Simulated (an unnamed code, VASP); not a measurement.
**Two plane-wave programs on Al**

INCAR

```
PREC = Accurate ; ENCUT = 520
EDIFF = 1E-7 ; ISMEAR = 0
SIGMA = 0.15 ; LREAL = False
LASPH = True ; NELM = 60
ALGO = Fast ; ISIF = 2
LWAVE = False ; LCHARG = False
GGA = PS ; NBANDS = 22
```

The input KPOINTS:

```
regular mesh
0
Gamma
  14 14 14
```

The input POSCAR:

```
Al
1.0
   -3.2128780077     -3.2128780077      3.2128780077
    3.2128780077     -3.2128780077     -3.2128780077
    3.2128780077      3.2128780077      3.2128780077
Al
8
Direct
    0.4766564433      0.5000000000     -0.0233435567
    0.0000000000      0.5000000000      0.0000000000
    0.5000000000      0.0000000000      0.0000000000
    0.0000000000      0.0000000000      0.0000000000
    0.5000000000      0.5000000000      0.5000000000
    0.0000000000      0.5000000000      0.5000000000
    0.5000000000      0.0000000000      0.5000000000
    0.0000000000      0.0000000000      0.5000000000
```

Input for the unnamed code:

```yaml
crystal:
  lattice:
    - [-3.2128780077, -3.2128780077, 3.2128780077]
    - [3.2128780077, -3.2128780077, -3.2128780077]
    - [3.2128780077, 3.2128780077, 3.2128780077]
  atoms:
    - { symbol: Al, position: [0.4766564433, 0.5, -0.0233435567] }
    - { symbol: Al, position: [0.0, 0.5, 0.0] }
    - { symbol: Al, position: [0.5, 0.0, 0.0] }
    - { symbol: Al, position: [0.0, 0.0, 0.0] }
    - { symbol: Al, position: [0.5, 0.5, 0.5] }
    - { symbol: Al, position: [0.0, 0.5, 0.5] }
    - { symbol: Al, position: [0.5, 0.0, 0.5] }
    - { symbol: Al, position: [0.0, 0.0, 0.5] }
basis:
  ecutwfc: 420
kpoints:
  mp_grid: { grid: [14, 14, 14] }
hamiltonian:
  xc: pbesol
scf:
  occupations: { method: gaussian, width: 0.15 }
output:
  forces: true
  stress: true
  eigenvalues: true
```

Alike in both runs: task single point; functional PBEsol; k mesh 14 × 14 × 14; occupations gaussian, width 0.15 eV; no spin polarisation.

|  | VASP | unnamed code |
| --- | --- | --- |
| version | VASP 6.6.1 | unnamed code |
| potentials or method | VASP PAW PBE potentials, release 64 (Al) | scalar-relativistic, plane waves, PAW |
| plane-wave cutoff (eV) | 520 | 420 |
| valence electrons in the cell | 24 | 24 |

|  | VASP | unnamed code | unnamed code less VASP |
| --- | --- | --- | --- |
| gap on the k mesh at the Fermi level (eV) | none | none | - |
| pressure (GPa) | 0.2 | 0.1 | -0.06 |
| traceless stress, the component that is largest in VASP (GPa) | -0.12 | -0.12 | +0.001 |
| rms of the force components (eV/Å) | 0.189 | 0.188 | -0.0011 |

VASP's potentials were made for PBE, not for PBEsol. Atom by atom the forces differ by 0.001 eV/Å (rms over components). A gap of «none» marks a metal or a gap that the smearing closes. The functional is the same, so the differences come from potentials, cutoffs and numerics.

Cost of the runs:

- unnamed code: 22 s of wall time on 2 threads of an Arm Neoverse V2, started by `dft run input.yaml --threads 2 --pin off --max-ram 5120MiB --backend cpu --events-out ev --progress --plain --runs-dir out`.

Each run was timed once on a host shared with other jobs, which can slow it. A run may also have computed things that aren't shown. The unnamed code was a development build.
